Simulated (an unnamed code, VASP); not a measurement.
# ZnCu: VASP beside the unnamed code

The input INCAR:

```
SYSTEM = ZnCu
ALGO     = Fast           ! electronic algorithm
EDIFF    = 1E-7           ! SCF threshold, eV
ENCUT    = 520            ! plane-wave cutoff, eV
GGA      = PE             ! functional
ISIF     = 2              ! what is computed and relaxed
ISMEAR   = 0              ! smearing method
LASPH    = .TRUE.         ! aspherical terms in the spheres
LCHARG   = .FALSE.        ! write CHGCAR
LREAL    = .FALSE.        ! projectors in reciprocal space
LWAVE    = .FALSE.        ! write WAVECAR
NBANDS   = 18             ! bands
NELM     = 80             ! most SCF steps
PREC     = Accurate       ! precision mode
SIGMA    = 0.15           ! smearing width, eV
```

The input KPOINTS:

```
k-points
0
G
  18 18 18
  0 0 0
```

POSCAR

```
ZnCu
1.0
    3.3058171460      0.0000000000      0.0000000000
    0.0000000000      3.3058171460      0.0000000000
    0.0000000000      0.0000000000      2.3372127222
Zn Cu
1 1
Direct
    0.5000000000      0.5000000000      0.5000000000
    0.0000000000      0.0000000000      0.0000000000
```

Input for the unnamed code:

```yaml
crystal:
  lattice:
    - [3.305817146, 0.0, 0.0]
    - [0.0, 3.305817146, 0.0]
    - [0.0, 0.0, 2.3372127222]
  atoms:
    - { symbol: Zn, position: [0.5, 0.5, 0.5] }
    - { symbol: Cu, position: [0.0, 0.0, 0.0] }
basis:
  ecutwfc: 420
kpoints:
  mp_grid: { grid: [18, 18, 18] }
hamiltonian:
  xc: pbe
scf:
  occupations: { method: gaussian, width: 0.15 }
output:
  forces: true
  stress: true
  eigenvalues: true
  write_density: true
  write_potential: true
  elf: true
  volumetric_format: npy
```

Alike in both runs: task single point; functional PBE; k mesh 18 × 18 × 18; occupations gaussian, width 0.15 eV; no spin polarisation.

|  | VASP | unnamed code |
| --- | --- | --- |
| version | VASP 6.6.1 | unnamed code |
| potentials or method | VASP PAW PBE potentials, release 64 (Zn, Cu) | scalar-relativistic, plane waves, PAW |
| plane-wave cutoff (eV) | 520 | 420 |
| valence electrons in the cell | 23 | 31 |

|  | VASP | unnamed code | unnamed code less VASP |
| --- | --- | --- | --- |
| gap on the k mesh at the Fermi level (eV) | none | none | - |
| pressure (GPa) | 11.1 | 10.6 | -0.44 |
| traceless stress, the component that is largest in VASP (GPa) | 25.07 | 24.97 | -0.098 |

A gap of «none» marks a metal or a gap that the smearing closes. The functional is the same, so the differences come from potentials, cutoffs and numerics. VASP's potentials hold 23 valence electrons a cell and the unnamed code's 31, so a difference there can come from the potentials and not from the codes.

How long it took:

|  | VASP | unnamed code |
| --- | --- | --- |
| wall time | not given | 33 s |
| run on | 1 core | 1 thread |
| processor | virtual AMD Turin | Arm Neoverse N1 |
| launch command | `mpirun -np 1 vasp_std > vasp.out` | `dft run input.yaml --threads 1 --pin off --max-ram 2560MiB --backend cpu --events-out ev --progress --plain --runs-dir out` |

Each run was timed once on a shared host, so it is rough. A run may also have computed things that aren't shown. The unnamed code was a development build.
